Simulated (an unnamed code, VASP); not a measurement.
**Nb2SnSe: VASP beside the unnamed code**

INCAR

```
SYSTEM = Nb2SnSe
PREC     = Accurate       ! precision mode
ENCUT    = 500            ! plane-wave cutoff, eV
EDIFF    = 1E-6           ! SCF threshold, eV
ISMEAR   = 0              ! smearing method
SIGMA    = 0.1            ! smearing width, eV
LREAL    = .FALSE.        ! projectors in reciprocal space
LASPH    = .TRUE.         ! aspherical terms in the spheres
NELM     = 120            ! most SCF steps
ALGO     = Normal         ! electronic algorithm
ISIF     = 2              ! what is computed and relaxed
LWAVE    = .FALSE.        ! write WAVECAR
LCHARG   = .TRUE.         ! write CHGCAR
GGA      = PE             ! functional
LELF     = .TRUE.         ! ELF
LVHAR    = .TRUE.       
NBANDS   = 31             ! bands
GGA_COMPAT= .FALSE.
```

KPOINTS

```
Automatic mesh
0
G
  6 6 2
  0 0 0
```

The input POSCAR:

```
Nb2SnSe
1.0
    3.4020088507      0.0000000000      0.0000000000
   -1.7010044253      2.9462260886      0.0000000000
    0.0000000000      0.0000000000      7.7230445539
Nb Sn Se
2 1 1
Direct
    0.3333333333      0.6666666667      0.7269685724
    0.3333333333      0.6666666667      0.2730314276
    0.6666666667      0.3333333333      0.0000000000
    0.0000000000      0.0000000000      0.5000000000
```

Input for the unnamed code:

```yaml
crystal:
  lattice:
    - [3.4020088507, 0.0, 0.0]
    - [-1.7010044253, 2.9462260886, 0.0]
    - [0.0, 0.0, 7.7230445539]
  atoms:
    - { symbol: Nb, position: [0.3333333333, 0.6666666667, 0.7269685724] }
    - { symbol: Nb, position: [0.3333333333, 0.6666666667, 0.2730314276] }
    - { symbol: Sn, position: [0.6666666667, 0.3333333333, 0.0] }
    - { symbol: Se, position: [0.0, 0.0, 0.5] }
basis:
  ecutwfc: 420
kpoints:
  mp_grid: { grid: [6, 6, 2] }
hamiltonian:
  xc: pbe
scf:
  occupations: { method: gaussian, width: 0.1 }
  lower_state_search: "off"
output:
  forces: true
  stress: true
  eigenvalues: true
```

Change from the starting cell: species swapped into the BiSbPd2 type (P-6m2, No. 187).

Alike in both runs: task single point; functional PBE; k mesh 6 × 6 × 2; occupations gaussian, width 0.1 eV; no spin polarisation.

```csv
,VASP,unnamed code
version,VASP 6.6.1,unnamed code
potentials or method,"VASP PAW PBE potentials, release 64 (Nb_sv, Sn_d, Se)","scalar-relativistic, plane waves, PAW"
plane-wave cutoff (eV),500,420
valence electrons in the cell,46,56
```

The unnamed code gave:

| Property | Result |
| --- | --- |
| gap on the k mesh at the Fermi level (eV) | none |
| pressure (GPa) | -0.2 |
| traceless stress, the component that is largest in VASP (GPa) | 1.37 |
| rms of the force components (eV/Å) | 0.130 |

**Question.** What did VASP give for the same quantities?

**Answer.** gap on the k mesh at the Fermi level (eV): none; pressure (GPa): -0.3; traceless stress, the component that is largest in VASP (GPa): 1.35; rms of the force components (eV/Å): 0.131.

Atom by atom the forces differ by 0.001 eV/Å (rms over components). A gap of «none» marks a metal or a gap that the smearing closes. VASP's potentials hold 46 valence electrons a cell and the unnamed code's 56, so a difference there can come from the potentials and not from the codes.

The k mesh is coarse, so the values compare programs but aren't converged.

How long it took:

- unnamed code: 6 s of wall time on 1 thread of an Intel Xeon at 2.5 GHz (Skylake/Cascade Lake), started by `dft run input.yaml --threads 1 --pin off --max-ram 2560MiB --backend cpu --events-out ev --progress --plain --runs-dir out`.

Each run was timed once on a shared host, so it is rough. A time includes anything else that the run computed. The unnamed code was a development build. These times show the scale of the cost.
